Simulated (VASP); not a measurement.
C, 2 atoms in the cell. The structure is orthorhombic, space group Fmmm (No. 69). Conventional cell: a = 2.484 Å, b = 4.710 Å, c = 6.846 Å, α = 90.00°, β = 90.00°, γ = 90.00°. Within 2.0 Å of C (site symmetry m2m) lie 3 C at 1.47 to 1.57 Å. 

| Property | Result |
| --- | --- |
| Program | VASP 6.6.1 |
| Task | single point |
| Functional | PBE |
| Dispersion | D3(BJ) |
| Potentials or basis | VASP PAW PBE potentials, release 64 (C) |
| Cutoff | 520 eV |
| k mesh | 18 × 18 × 18 |
| Occupations | gaussian, width 0.03 eV |
| Spin | no spin polarisation |
| Dipole correction | no |
| Further INCAR settings | ALGO = Normal; EDIFF = 1e-07; NBANDS = 11 |

Potentials or basis: VASP PAW PBE potentials, release 64 (C).

Launch:

```bash
$ cat potpaw_PBE.64/C/POTCAR > POTCAR
$ mpirun -np 1 vasp_std > vasp.out
```

Hardware: 1 thread of Oxide Virtual Turin-like Processor, on a shared host.

Task: Estimate the wall time of this run.

Result: Run time: 2.5 min on 1 thread of Oxide Virtual Turin-like Processor, on a shared host, peak memory 0.25 GiB. Counts: scf iterations 13, k points 865.
